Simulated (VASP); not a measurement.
# Zn (P6_3/mmc) in VASP: single point with PBE

Aim: the single point of Zn with PBE.

All numbers are computed with VASP 6.6.1; they aren't measurements. Logs are shortened: lines on timing, memory, paths and dates and some standing lists are left out, and cuts for length are marked.

## Step 1: The cell of the first run

It takes space group P6_3/mmc (No. 194, hexagonal). Conventional cell: a = 2.753 Å, b = 2.753 Å, c = 4.551 Å, α = 90.00°, β = 90.00°, γ = 120.00°. Zn (site symmetry -6m2) has 12 Zn at 2.75 to 2.78 Å within 3.6 Å.

## Step 2: Single point, PBE

Input file INCAR:

```
SYSTEM = Zn
  ALGO = Normal
  EDIFF = 1E-6
  ENCUT = 500
  GGA = PE
  GGA_COMPAT = .False.
  ISIF = 2
  ISMEAR = 0
  LASPH = .True.
  LCHARG = .False.
  LREAL = .False.
  LWAVE = .False.
  NBANDS = 19
  NELM = 120
  PREC = Accurate
  SIGMA = 0.02
```

Input file KPOINTS:

```
k-points
0
Gamma
  11 11 5
  0 0 0
```

Input file POSCAR:

```
Zn
1.0
    2.7525267486      0.0000000000      0.0000000000
   -1.3762633743      2.3837580889      0.0000000000
    0.0000000000      0.0000000000      4.5513531577
Zn
2
Direct
    0.3333333333      0.6666666667      0.2500000000
    0.6666666667      0.3333333333      0.7500000000
```

Potentials or basis: VASP PAW PBE potentials, release 64 (Zn).

The run is started by

```
$ cat potpaw_PBE.64/Zn/POTCAR > POTCAR
$ mpirun -np 1 vasp_std > vasp.out
```

OUTCAR:

```text
SYSTEM = Zn
   EDIFF = 1E-6
   ENCUT = 500
   GGA = PE
   ISIF = 2
   ISMEAR = 0
   LASPH = .True.
   LREAL = .False.
   NELM = 120
   PREC = Accurate

 ion  position               nearest neighbor table
   1  0.333  0.667  0.250-   2 2.78   2 2.78   2 2.78   2 2.78   2 2.78   2 2.78
   2  0.667  0.333  0.750-   1 2.78   1 2.78   1 2.78   1 2.78   1 2.78   1 2.78

  LATTYP: Found a hexagonal cell.
 ALAT       =     2.7525267486
 C/A-ratio  =     1.6535182301

  Lattice vectors:

 A1 = (   2.7525267486,   0.0000000000,   0.0000000000)
 A2 = (  -1.3762633743,   2.3837580889,   0.0000000000)
 A3 = (   0.0000000000,   0.0000000000,   4.5513531577)

Analysis of symmetry for initial positions (statically):
=====================================================================
 Subroutine PRICEL returns:
 Original cell was already a primitive cell.

 Routine SETGRP: Setting up the symmetry group for a
 hexagonal supercell.

 Subroutine GETGRP returns: Found 24 space group operations
 (whereof 12 operations were pure point group operations)
 out of a pool of 24 trial point group operations.

The static configuration has the point symmetry D_3d.
 The point group associated with its full space group is D_6h.

Analysis of symmetry for dynamics (positions and initial velocities):
=====================================================================
 Subroutine PRICEL returns:
 Original cell was already a primitive cell.

 Routine SETGRP: Setting up the symmetry group for a
 hexagonal supercell.

 Subroutine GETGRP returns: Found 24 space group operations
 (whereof 12 operations were pure point group operations)
 out of a pool of 24 trial point group operations.

The dynamic configuration has the point symmetry D_3d.
 The point group associated with its full space group is D_6h.

 Subroutine INISYM returns: Found 24 space group operations
 (whereof 12 operations are pure point group operations),
 and found     1 'primitive' translations

----------------------------------------------------------------------------------------

                                     Primitive cell

  volume of cell :      29.8631

  direct lattice vectors                    reciprocal lattice vectors
     2.752526749  0.000000000  0.000000000     0.363302555  0.209752828  0.000000000
    -1.376263374  2.383758089  0.000000000     0.000000000  0.419505656  0.000000000
     0.000000000  0.000000000  4.551353158     0.000000000  0.000000000  0.219714877

  length of vectors
     2.752526749  2.752526749  4.551353158     0.419505656  0.419505656  0.219714877

  position of ions in fractional coordinates (direct lattice)
     0.333333333  0.666666667  0.250000000
     0.666666667  0.333333333  0.750000000

  ion indices of the primitive-cell ions
   primitive index   ion index
                 1           1
                 2           2

----------------------------------------------------------------------------------------

 KPOINTS: k-points

Automatic generation of k-mesh.
 Grid dimensions read from file:
 generate k-points for:   11   11    5

 Generating k-lattice:

  Cartesian coordinates                     Fractional coordinates (reciprocal lattice)
     0.033027505  0.019068439  0.000000000     0.090909091  0.000000000  0.000000000
     0.000000000  0.038136878  0.000000000     0.000000000  0.090909091  0.000000000
     0.000000000  0.000000000  0.043942975     0.000000000  0.000000000  0.200000000

  Length of vectors
     0.038136878  0.038136878  0.043942975

  Shift w.r.t. Gamma in fractional coordinates (k-lattice)
     0.000000000  0.000000000  0.000000000

 Subroutine IBZKPT returns following result:
 ===========================================

 Found     48 irreducible k-points:

 Following reciprocal coordinates:
            Coordinates               Weight
  0.000000  0.000000  0.000000      1.000000
  0.090909  0.000000  0.000000      6.000000
  0.181818  0.000000  0.000000      6.000000
  0.272727 -0.000000  0.000000      6.000000
  0.363636  0.000000  0.000000      6.000000
  0.454545 -0.000000  0.000000      6.000000
[... 16 lines left out ...]
  0.090909  0.090909  0.200000     12.000000
  0.181818  0.090909  0.200000     24.000000
 [... further k-points ...]
   k-points           NKPTS =     48   k-points in BZ     NKDIM =     48   number of bands    NBANDS=     19
   number of dos      NEDOS =    301   number of ions     NIONS =      2
   total plane-waves  NPLWV =  14400
   dimension x,y,z NGX =    20 NGY =   20 NGZ =   36
   dimension x,y,z NGXF=    40 NGYF=   40 NGZF=   72
   ions per type =               2
   NGX,Y,Z   is equivalent  to a cutoff of  12.08, 12.08, 13.15 a.u.
   NGXF,Y,Z  is equivalent  to a cutoff of  24.16, 24.16, 26.30 a.u.
 SYSTEM =  Zn
   PREC   = accura    normal or accurate (medium, high low for compatibility)
   ISTART =      0    job   : 0-new  1-cont  2-samecut
   ICHARG =      2    charge: 1-file 2-atom 10-const
   ISPIN  =      1    spin polarized calculation?
   LNONCOLLINEAR =      F non collinear calculations
   LSORBIT =      F    spin-orbit coupling
   LASPH  =      T    aspherical Exc in radial PAW
   ENCUT  =  500.0 eV  36.75 Ry    6.06 a.u.   5.02  5.02  8.30*2*pi/ulx,y,z
   NELM   =    120;   NELMIN=  2; NELMDL= -5     # of ELM steps
   EDIFF  = 0.1E-05   stopping-criterion for ELM
   LREAL  =      F    real-space projection
[... 7 lines left out ...]
   TEBEG  =    0.0;   TEEND  =   0.0 temperature during run
   PSTRESS=    0.0 pullay stress
   NELECT =      24.0000    total number of electrons
   NUPDOWN=      -1.0000    fix difference up-down
   EMIN   =  10.00;   EMAX   =-10.00  energy-range for DOS
   EFERMI =   0.00;   METHOD = LEGACY
   ISMEAR =     0;   SIGMA  =   0.02  broadening in eV -4-tet -1-fermi 0-gaus
   EFERMI_NEDOS =   21; number of points for ismear=-14 and -15
   IALGO  =     38    algorithm
   IMIX   =      4    mixing-type and parameters
     AMIX     =   0.40;   BMIX     =  1.00
     AMIX_MAG =   1.60;   BMIX_MAG =  1.00
  volume/ion in A,a.u.               =      14.93       100.76
  Fermi-wavevector in a.u.,A,eV,Ry     =   1.522067  2.876290 31.520461  2.316689
  Thomas-Fermi vector in A             =   2.630697
   LORBIT       =      0    0 simple, 1 ext, 2 COOP (PROOUT), +10 PAW based schemes
   GGA     = PE    functional components
   LHFCALC =     F    Hartree Fock is set to
   AEXX    =    0.0000 exact exchange contribution
   IVDW    =     0    specifies the selected vdW correction
   LEPSILON=     F    determine dielectric tensor
   LRPA    =     F    only Hartree local field effects (RPA)
 non-spin polarized calculation
 Gauss-broadening in eV      SIGMA  =   0.02
  energy-cutoff  :      500.00
  volume of cell :       29.86
 maximum number of plane-waves:       772
 NGX is ok and might be reduce to    20

 number of electron      24.0000010 magnetization

 Free energy of the ion-electron system (eV)
  ---------------------------------------------------
  ext. energy  EPLUGINS =         0.00000000
  ---------------------------------------------------
  free energy    TOTEN  =        -2.22401289 eV

  energy without entropy =       -2.22379398  energy(sigma->0) =       -2.22390343

 E-fermi :   3.4051     XC(G=0): -11.6625

 val. band max:        3.2747589346   @ k =   0.4545  -0.0000   0.4000
 cond. band min:       3.4080756073   @ k =   0.4545   0.0909   0.4000
 fundamental gap:      0.1333166727
 Fermi energy:         3.4050997004

 k-point     1 :       0.0000    0.0000    0.0000
  band No.  band energies     occupation
      1      -7.2867      2.00000
      2      -5.2497      2.00000
      3      -4.5043      2.00000
      4      -4.4377      2.00000
      5      -4.4377      2.00000
      6      -4.3524      2.00000
[... 11 lines left out ...]
     18      20.8732      0.00000
     19      21.2870      0.00000

 k-point     2 :       0.0909    0.0000    0.0000
  band No.  band energies     occupation
      1      -7.0612      2.00000
      2      -5.1747      2.00000
      3      -4.5367      2.00000
      4      -4.4079      2.00000
      5      -4.3880      2.00000
      6      -4.3657      2.00000
[... 11 lines left out ...]
     18      22.0668      0.00000
     19      22.1919      0.00000

 k-point     3 :       0.1818    0.0000    0.0000
  band No.  band energies     occupation
      1      -6.4127      2.00000
      2      -5.0151      2.00000
      3      -4.5868      2.00000
      4      -4.4223      2.00000
      5      -4.4092      2.00000
      6      -4.2901      2.00000
[... 11 lines left out ...]
     18      18.9508      0.00000
     19      21.8629      0.00000

 k-point     4 :       0.2727   -0.0000    0.0000
  band No.  band energies     occupation
      1      -5.5365      2.00000
      2      -4.9692      2.00000
      3      -4.6539      2.00000
      4      -4.4898      2.00000
      5      -4.4107      2.00000
      6      -4.3624      2.00000
[... 11 lines left out ...]
     18      17.0073      0.00000
     19      20.4092      0.00000

 k-point     5 :       0.3636    0.0000    0.0000
  band No.  band energies     occupation
      1      -5.1161      2.00000
      2      -5.0324      2.00000
      3      -4.8514      2.00000
      4      -4.4236      2.00000
      5      -4.3441      2.00000
      6      -4.3080      2.00000
[... 11 lines left out ...]
     18      16.4273      0.00000
     19      19.3019      0.00000
[... 334 lines left out ...]
      2      -5.0116      2.00000
      3      -4.7333      2.00000
      4      -4.6064      2.00000
      5      -4.3736      2.00000
      6      -4.2865      2.00000
[... 11 lines left out ...]
     18      16.6034      0.00000
     19      17.7367      0.00000

 k-point    22 :       0.4545   -0.0000    0.2000
  band No.  band energies     occupation
      1      -5.1740      2.00000
      2      -5.0857      2.00000
      3      -4.7884      2.00000
      4      -4.6164      2.00000
      5      -4.4014      2.00000
      6      -4.2147      2.00000
[... 11 lines left out ...]
     18      16.3187      0.00000
     19      17.2021      0.00000

 k-point    23 :       0.0909    0.0909    0.2000
  band No.  band energies     occupation
      1      -6.3412      2.00000
      2      -5.0183      2.00000
      3      -4.5760      2.00000
      4      -4.4669      2.00000
      5      -4.4669      2.00000
      6      -4.3458      2.00000
[... 11 lines left out ...]
     18      18.5701      0.00000
     19      20.6703      0.00000

 k-point    24 :       0.1818    0.0909    0.2000
  band No.  band energies     occupation
      1      -5.6076      2.00000
      2      -4.8727      2.00000
      3      -4.6377      2.00000
      4      -4.5580      2.00000
      5      -4.4876      2.00000
      6      -4.3261      2.00000
[... 11 lines left out ...]
     18      18.2517      0.00000
     19      20.0821      0.00000

 [... further k-points ...]
[... 5 lines left out ...]
  --------------------------------------------------------------------------------------
  -------------------------------------------------------------------------------------
  Total        0.0716727      0.0716727      0.0524805      0.0000000     -0.0000000      0.0000000
  in kB        3.8453004      3.8453004      2.8156224      0.0000000     -0.0000000      0.0000000
  external PRESSURE =       3.5020744 kB  Pullay stress =       0.0000000 kB

 VOLUME and BASIS-vectors are now :
 -----------------------------------------------------------------------------
  energy-cutoff  :      500.00
  volume of cell :       29.86
      direct lattice vectors                 reciprocal lattice vectors
     2.752526749  0.000000000  0.000000000     0.363302555  0.209752828  0.000000000
    -1.376263374  2.383758089  0.000000000     0.000000000  0.419505656  0.000000000
     0.000000000  0.000000000  4.551353158     0.000000000  0.000000000  0.219714877

 POSITION                                       TOTAL-FORCE (eV/Angst)
 -----------------------------------------------------------------------------------
     -0.00000      1.58917      1.13784        -0.000000      0.000000      0.000000
      1.37626      0.79459      3.41351         0.000000     -0.000000      0.000000
 -----------------------------------------------------------------------------------
    total drift:                               -0.000000      0.000000      0.000000

  FREE ENERGIE OF THE ION-ELECTRON SYSTEM (eV)
  ---------------------------------------------------
  free  energy   TOTEN  =        -2.2240128890 eV

  energy  without entropy=       -2.2237939789  energy(sigma->0) =       -2.22390343
```

Wall time 12 s (1 thread of Intel Xeon 8481C, shared host); peak memory 0.15 GiB.

What came out:

```yaml
Free_energy: -2.2240 eV
Pressure: 0.4 GPa
Band_gap_on_the_k_mesh: zero (bands 12 and 13 overlap by 3.05 eV)
```

The gap in the log of VASP goes by the Fermi energy; the results here count the filled bands.